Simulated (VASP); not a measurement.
Input of a VASP 6.6.1 run:

The input INCAR:

```
PREC = Accurate ; ENCUT = 520
EDIFF = 1E-6 ; ISMEAR = -1
SIGMA = 0.08 ; LREAL = False
LASPH = True ; NELM = 60
ALGO = Normal ; ISIF = 2
LWAVE = False ; LCHARG = False
LDIPOL = True ; IDIPOL = 3
DIPOL = 0.5 0.5 0.500 ; GGA = PE
NBANDS = 18
```

Contents of KPOINTS:

```
Automatic mesh
0
Gamma
  14 14 1
```

File POSCAR:

```
Al5Si
1.0
    2.8574853682      0.0000000000      0.0000000000
    0.0000000000      2.8574853682      0.0000000000
    0.0000000000      0.0000000000     26.1027000000
Al Si
5 1
Direct
    0.2500000000      0.2500000000      0.3046289729
    0.7500000000      0.7500000000      0.3834679539
    0.7500000000      0.7500000000      0.5387405689
    0.2500000000      0.2500000000      0.6165320451
    0.7500000000      0.7500000000      0.6953710288
    0.2500000000      0.2500000000      0.4612594304
```

Potentials or basis: VASP PAW PBE potentials, release 64 (Al, Si).

Run with:

```bash
$ cat potpaw_PBE.64/Al/POTCAR potpaw_PBE.64/Si/POTCAR > POTCAR
$ mpirun -np 1 vasp_std > vasp.out
```

Task: Predict the band gap on the k mesh.

Result: Zero (an odd number of electrons rules out a gap without spin polarisation).

Task: Predict the largest force.

Result: 0.262 eV/Å.

Forces on the atoms (eV/Å):
```
Al   0.000  0.000  0.103
Al   0.000  0.000  0.215
Al   0.000  0.000 -0.262
Al   0.000  0.000 -0.041
Al   0.000  0.000 -0.010
Si   0.000  0.000 -0.004
```

The PBE single point behind this (6 atoms in its input) took 2.3 min (wall time) on one MPI rank of AMD EPYC 9R45 (Zen 5). The host was shared with other jobs, which can slow a run.
